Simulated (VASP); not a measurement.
# Zr3S (P6_322) in VASP: relaxation of cell and atoms with PBEsol

Aim: the relaxation of cell and atoms of Zr3S with PBEsol.

Everything below comes from runs of VASP 6.6.1. Logs are shortened: lines on timing, memory, paths and dates and some standing lists are left out, and cuts for length are marked.

### Step 1. The cell of the first run

The structure is hexagonal, space group P6_322 (No. 182). Conventional cell: a = 5.873 Å, b = 5.873 Å, c = 5.646 Å, α = 90.00°, β = 90.00°, γ = 120.00°. Within 3.2 Å of Zr (site symmetry 2) lie 2 S at 2.45 Å. Within 3.2 Å of S (site symmetry 32) lie 6 Zr at 2.45 Å.

### Step 2. Relaxation of cell and atoms, PBEsol

The input, INCAR:

```
  PREC = Accurate
  ENCUT = 600
  EDIFF = 1E-6
  ISMEAR = 0
  SIGMA = 0.1
  LREAL = False
  LASPH = True
  NELM = 60
  ALGO = Normal
  ISIF = 3
  LWAVE = False
  LCHARG = False
  GGA = PS
  IBRION = 2
  NSW = 100
  EDIFFG = -0.005
```

The input, KPOINTS:

```
Automatic mesh
0
Gamma
  6 6 6
```

The input, POSCAR:

```
Zr3S
1.0
    5.8729585809      0.0000000000      0.0000000000
   -2.9364792905      5.0861313265      0.0000000000
    0.0000000000      0.0000000000      5.6460723539
Zr S
6 2
Direct
    0.3180738112      0.0000000000      0.0000000000
    0.3180738112      0.3180738112      0.5000000000
    0.0000000000      0.3180738112      0.0000000000
    0.6819261888      0.0000000000      0.5000000000
    0.6819261888      0.6819261888      0.0000000000
    0.0000000000      0.6819261888      0.5000000000
    0.3333333333      0.6666666667      0.2500000000
    0.6666666667      0.3333333333      0.7500000000
```

Potentials or basis: VASP PAW PBE potentials, release 64 (Zr_sv, S).

Started as:

```sh
$ cat potpaw_PBE.64/Zr_sv/POTCAR potpaw_PBE.64/S/POTCAR > POTCAR
$ mpirun -np 1 vasp_std > vasp.out
```

OUTCAR:

```text
PREC = Accurate
   ENCUT = 600
   EDIFF = 1E-6
   ISMEAR = 0
   LREAL = False
   LASPH = True
   NELM = 60
   ISIF = 3
   GGA = PS
   IBRION = 2
   NSW = 100
   EDIFFG = -0.005

 ion  position               nearest neighbor table
   1  0.318  0.000  0.000-   7 2.45   8 2.45   5 3.24   3 3.24   6 3.39   6 3.39   2 3.39   2 3.39
                             3 3.47   5 3.47   5 3.47   3 3.47   4 3.54   4 3.54
   2  0.318  0.318  0.500-   8 2.45   7 2.45   4 3.24   6 3.24   3 3.39   3 3.39   1 3.39   1 3.39
                             6 3.47   4 3.47   6 3.47   4 3.47   5 3.54   5 3.54
   3  0.000  0.318  0.000-   8 2.45   7 2.45   1 3.24   5 3.24   2 3.39   2 3.39   4 3.39   4 3.39
                             1 3.47   5 3.47   5 3.47   1 3.47   6 3.54   6 3.54
   4  0.682  0.000  0.500-   8 2.45   7 2.45   2 3.24   6 3.24   3 3.39   3 3.39   5 3.39   5 3.39
                             6 3.47   2 3.47   2 3.47   6 3.47   1 3.54   1 3.54
   5  0.682  0.682  0.000-   7 2.45   8 2.45   1 3.24   3 3.24   6 3.39   6 3.39   4 3.39   4 3.39
                             3 3.47   1 3.47   3 3.47   1 3.47   2 3.54   2 3.54
   6  0.000  0.682  0.500-   7 2.45   8 2.45   4 3.24   2 3.24   5 3.39   5 3.39   1 3.39   1 3.39
                             4 3.47   2 3.47   2 3.47   4 3.47   3 3.54   3 3.54
   7  0.333  0.667  0.250-   6 2.45   1 2.45   4 2.45   3 2.45   5 2.45   2 2.45
   8  0.667  0.333  0.750-   3 2.45   4 2.45   1 2.45   6 2.45   2 2.45   5 2.45

  LATTYP: Found a hexagonal cell.
 ALAT       =     5.8729585809
 C/A-ratio  =     0.9613676439

  Lattice vectors:

 A1 = (   5.8729585809,   0.0000000000,   0.0000000000)
 A2 = (  -2.9364792905,   5.0861313265,   0.0000000000)
 A3 = (   0.0000000000,   0.0000000000,   5.6460723539)

Analysis of symmetry for initial positions (statically):
=====================================================================
 Subroutine PRICEL returns:
 Original cell was already a primitive cell.

 Routine SETGRP: Setting up the symmetry group for a
 hexagonal supercell.

 Subroutine GETGRP returns: Found 12 space group operations
 (whereof  6 operations were pure point group operations)
 out of a pool of 24 trial point group operations.

The static configuration has the point symmetry D_3 .
 The point group associated with its full space group is D_6 .

Analysis of symmetry for dynamics (positions and initial velocities):
=====================================================================
 Subroutine PRICEL returns:
 Original cell was already a primitive cell.

 Routine SETGRP: Setting up the symmetry group for a
 hexagonal supercell.

 Subroutine GETGRP returns: Found 12 space group operations
 (whereof  6 operations were pure point group operations)
 out of a pool of 24 trial point group operations.

The dynamic configuration has the point symmetry D_3 .
 The point group associated with its full space group is D_6 .

 Subroutine INISYM returns: Found 12 space group operations
 (whereof  6 operations are pure point group operations),
 and found     1 'primitive' translations

----------------------------------------------------------------------------------------

                                     Primitive cell

  volume of cell :     168.6518

  direct lattice vectors                    reciprocal lattice vectors
     5.872958581  0.000000000  0.000000000     0.170271931  0.098306545  0.000000000
    -2.936479290  5.086131327  0.000000000     0.000000000  0.196613091  0.000000000
     0.000000000  0.000000000  5.646072354     0.000000000  0.000000000  0.177114273

  length of vectors
     5.872958581  5.872958581  5.646072354     0.196613091  0.196613091  0.177114273

  position of ions in fractional coordinates (direct lattice)
     0.318073811  0.000000000  0.000000000
     0.318073811  0.318073811  0.500000000
     0.000000000  0.318073811  0.000000000
     0.681926189  0.000000000  0.500000000
     0.681926189  0.681926189  0.000000000
     0.000000000  0.681926189  0.500000000
     0.333333333  0.666666667  0.250000000
     0.666666667  0.333333333  0.750000000

  ion indices of the primitive-cell ions
   primitive index   ion index
                 1           1
                 2           2
                 3           3
                 4           4
                 5           5
                 6           6
                 7           7
                 8           8

----------------------------------------------------------------------------------------

 KPOINTS: Automatic mesh

Automatic generation of k-mesh.
 Grid dimensions read from file:
 generate k-points for:    6    6    6

 Generating k-lattice:

  Cartesian coordinates                     Fractional coordinates (reciprocal lattice)
     0.028378655  0.016384424  0.000000000     0.166666667 -0.000000000  0.000000000
     0.000000000  0.032768848  0.000000000     0.000000000  0.166666667  0.000000000
     0.000000000  0.000000000  0.029519045     0.000000000  0.000000000  0.166666667

  Length of vectors
     0.032768848  0.032768848  0.029519045

  Shift w.r.t. Gamma in fractional coordinates (k-lattice)
     0.000000000  0.000000000  0.000000000

 Subroutine IBZKPT returns following result:
 ===========================================

 Found     28 irreducible k-points:

 Following reciprocal coordinates:
            Coordinates               Weight
  0.000000  0.000000  0.000000      1.000000
  0.166667  0.000000  0.000000      6.000000
  0.333333  0.000000  0.000000      6.000000
  0.500000  0.000000  0.000000      3.000000
  0.166667  0.166667  0.000000      6.000000
  0.333333  0.166667  0.000000     12.000000
[... 16 lines left out ...]
  0.166667  0.000000  0.500000      6.000000
  0.333333  0.000000  0.500000      6.000000
 [... further k-points ...]
   k-points           NKPTS =     28   k-points in BZ     NKDIM =     28   number of bands    NBANDS=     50
   number of dos      NEDOS =    301   number of ions     NIONS =      8
   total plane-waves  NPLWV = 110592
   dimension x,y,z NGX =    48 NGY =   48 NGZ =   48
   dimension x,y,z NGXF=    96 NGYF=   96 NGZF=   96
   ions per type =               6   2
   NGX,Y,Z   is equivalent  to a cutoff of  13.59, 13.59, 14.13 a.u.
   NGXF,Y,Z  is equivalent  to a cutoff of  27.17, 27.17, 28.27 a.u.
 SYSTEM =  unknown system
   PREC   = accura    normal or accurate (medium, high low for compatibility)
   ISTART =      0    job   : 0-new  1-cont  2-samecut
   ICHARG =      2    charge: 1-file 2-atom 10-const
   ISPIN  =      1    spin polarized calculation?
   LNONCOLLINEAR =      F non collinear calculations
   LSORBIT =      F    spin-orbit coupling
   LASPH  =      T    aspherical Exc in radial PAW
   ENCUT  =  600.0 eV  44.10 Ry    6.64 a.u.  11.73 11.73 11.28*2*pi/ulx,y,z
   NELM   =     60;   NELMIN=  2; NELMDL= -5     # of ELM steps
   EDIFF  = 0.1E-05   stopping-criterion for ELM
   LREAL  =      F    real-space projection
   EDIFFG = -.5E-02   stopping-criterion for IOM
   NSW    =    100    number of steps for IOM
   IBRION =      2    ionic relax: 0-MD 1-quasi-New 2-CG
   NFREE  =      1    steps in history (QN), initial steepest desc. (CG)
   ISIF   =      3    stress and relaxation
   ISYM   =      2    0-nonsym 1-usesym 2-fastsym
   POTIM  = 0.5000    time-step for ionic-motion
   TEBEG  =    0.0;   TEEND  =   0.0 temperature during run
   PSTRESS=    0.0 pullay stress
   NELECT =      84.0000    total number of electrons
   NUPDOWN=      -1.0000    fix difference up-down
   EMIN   =  10.00;   EMAX   =-10.00  energy-range for DOS
   EFERMI =   0.00;   METHOD = LEGACY
   ISMEAR =     0;   SIGMA  =   0.10  broadening in eV -4-tet -1-fermi 0-gaus
   EFERMI_NEDOS =   21; number of points for ismear=-14 and -15
   IALGO  =     38    algorithm
   IMIX   =      4    mixing-type and parameters
     AMIX     =   0.40;   BMIX     =  1.00
     AMIX_MAG =   1.60;   BMIX_MAG =  1.00
  volume/ion in A,a.u.               =      21.08       142.26
  Fermi-wavevector in a.u.,A,eV,Ry     =   1.297690  2.452278 22.912200  1.683999
  Thomas-Fermi vector in A             =   2.429066
   LORBIT       =      0    0 simple, 1 ext, 2 COOP (PROOUT), +10 PAW based schemes
   GGA     = PS    functional components
   LHFCALC =     F    Hartree Fock is set to
   AEXX    =    0.0000 exact exchange contribution
   IVDW    =     0    specifies the selected vdW correction
   LEPSILON=     F    determine dielectric tensor
   LRPA    =     F    only Hartree local field effects (RPA)
 conjugate gradient relaxation of ions
 non-spin polarized calculation
 Gauss-broadening in eV      SIGMA  =   0.10
  energy-cutoff  :      600.00
  volume of cell :      168.65
 maximum number of plane-waves:      5662
 NGX is ok and might be reduce to    48
   NGX = 23   NGY = 23   NGZ = 23

--------------------------------------- Ionic step        1  -------------------------------------------

 number of electron      83.9999999 magnetization

 Free energy of the ion-electron system (eV)
  ---------------------------------------------------
  ext. energy  EPLUGINS =         0.00000000
  ---------------------------------------------------
  free energy    TOTEN  =       -69.88443101 eV

  energy without entropy =      -69.86585749  energy(sigma->0) =      -69.87514425

------------------------ aborting loop because EDIFF is reached ----------------------------------------

  FORCE on cell =-STRESS in cart. coord.  units (eV):
  Direction    XX          YY          ZZ          XY          YZ          ZX
  --------------------------------------------------------------------------------------
  -------------------------------------------------------------------------------------
  Total       -0.3244641     -0.3244641      0.7161461      0.0000000     -0.0000000      0.0000000
  in kB       -3.0823803     -3.0823803      6.8033259      0.0000000     -0.0000000      0.0000000
  external PRESSURE =       0.2128551 kB  Pullay stress =       0.0000000 kB
[... 237 lines left out ...]
  energy  without entropy=      -69.8737454934  energy(sigma->0) =      -69.88184691

--------------------------------------- Ionic step        7  -------------------------------------------

 number of electron      83.9999997 magnetization

 Free energy of the ion-electron system (eV)
  ---------------------------------------------------
  ext. energy  EPLUGINS =         0.00000000
  ---------------------------------------------------
  free energy    TOTEN  =       -69.88995989 eV

  energy without entropy =      -69.87373709  energy(sigma->0) =      -69.88184849

 E-fermi :   8.7875     XC(G=0): -11.1782

 val. band max:        8.7718113728   @ k =   0.1667   0.0000   0.0000
 cond. band min:       8.8216573363   @ k =   0.3333   0.0000   0.3333
 fundamental gap:      0.0498459635
 Fermi energy:         8.7875034531

 k-point     1 :       0.0000    0.0000    0.0000
  band No.  band energies     occupation
      1     -39.9312      2.00000
      2     -39.8687      2.00000
      3     -39.8401      2.00000
      4     -39.8401      2.00000
      5     -39.8319      2.00000
      6     -39.8319      2.00000
[... 1261 lines left out ...]
     49      10.6466      0.00000
     50      10.6466      0.00000

 [... further k-points ...]
[... 5 lines left out ...]
  --------------------------------------------------------------------------------------
  -------------------------------------------------------------------------------------
  Total        0.0174103      0.0174103      0.0125491     -0.0000000     -0.0000000     -0.0000000
  in kB        0.1653051      0.1653051      0.1191501     -0.0000000     -0.0000000     -0.0000000
  external PRESSURE =       0.1499201 kB  Pullay stress =       0.0000000 kB
[... 23 lines left out ...]
  FREE ENERGIE OF THE ION-ELECTRON SYSTEM (eV)
  ---------------------------------------------------
  free  energy   TOTEN  =       -69.8899598866 eV

  energy  without entropy=      -69.8737370879  energy(sigma->0) =      -69.88184849

 reached required accuracy - stopping structural energy minimisation
```

Wall time 25 min (1 thread of AMD EPYC 7R43 (Zen 3), shared host); peak memory 0.41 GiB.

What came out:

- Free energy: -69.8900 eV
- Relaxed volume: 21.09 Å³/atom
- Relaxed cell: a = 5.844 Å, b = 5.844 Å, c = 5.705 Å, α = 90.00°, β = 90.00°, γ = 120.00°
- Space group after relaxing (to 0.05 Å): P6_322 (No. 182)
- Energy gained by relaxing: 0.7 meV/atom
- Ionic steps: 7
- Pressure after relaxing: 0.0 GPa
- Band gap on the k mesh: zero (band 42 reaches 8.85 eV, above the bottom of band 43 at 8.82 eV)

The path:
```
step  energy change (eV)  largest force (eV/Å)  pressure (GPa)  volume (Å³)
   1              0.0000                0.0246            0.02       168.65
   2             -0.0036                0.0186           -0.01       168.72
   3             -0.0055                0.0102           -0.05       168.80
   4             -0.0055                0.0101           -0.06       168.81
   5             -0.0055                0.0014            0.12       168.58
   6             -0.0055                0.0057            0.02       168.72
   7             -0.0055                0.0018            0.01       168.74
```

Final structure:
```
Zr S
1.0
     5.84418    0.00000    0.00000
    -2.92209    5.06121    0.00000
     0.00000    0.00000    5.70495
Zr S
6 2
Direct
  0.31868 0.00000 0.00000
  0.31868 0.31868 0.50000
  0.00000 0.31868 0.00000
  0.68132 0.00000 0.50000
  0.68132 0.68132 0.00000
  0.00000 0.68132 0.50000
  0.33333 0.66667 0.25000
  0.66667 0.33333 0.75000
```

Caveat: the PAW data sets were made with another functional, which shifts forces and pressure a little.
